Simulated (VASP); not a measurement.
# GaN: single point with LDA

The system is GaN, a slab with vacuum.

```
CELL_PARAMETERS angstrom
3.10000 0.00000 0.00000
-1.55000 2.68468 0.00000
0.00000 0.00000 28.00000
ATOMIC_POSITIONS crystal
Ga 0.33333 0.66667 0.51020
N 0.66667 0.33333 0.48980
```

* Program: VASP 6.6.1
* Task: single point
* Functional: LDA
* Potentials or basis: VASP PAW LDA potentials, release 64 (Ga_d, N)
* Cutoff: 520 eV
* k mesh: 12 × 12 × 1
* Occupations: gaussian, width 0.02 eV
* Spin: no spin polarisation

```yaml
Largest_force: 2.682 eV/Å
Band_gap_on_the_k_mesh: 1.37 eV
```

Forces in eV/Å, atoms in the order of the input:
```
Ga   0.000  0.000 -2.682
N    0.000  0.000  2.682
```

Levels at points of the mesh, in eV from the valence-band top:
```
           k point  band 6  band 7  band 8  band 9  band 10  band 11  band 12  band 13
(0.00, 0.00, 0.00)  -12.95   -3.77    0.00    0.00     1.37     3.91     4.39     5.20
(0.50, 0.00, 0.00)  -11.33   -6.14   -1.64   -1.03     2.59     5.13     8.02     8.95
```

It took 100 s on 1 thread of Intel Xeon 8481C, with other jobs on the host, peak memory 0.29 GiB.
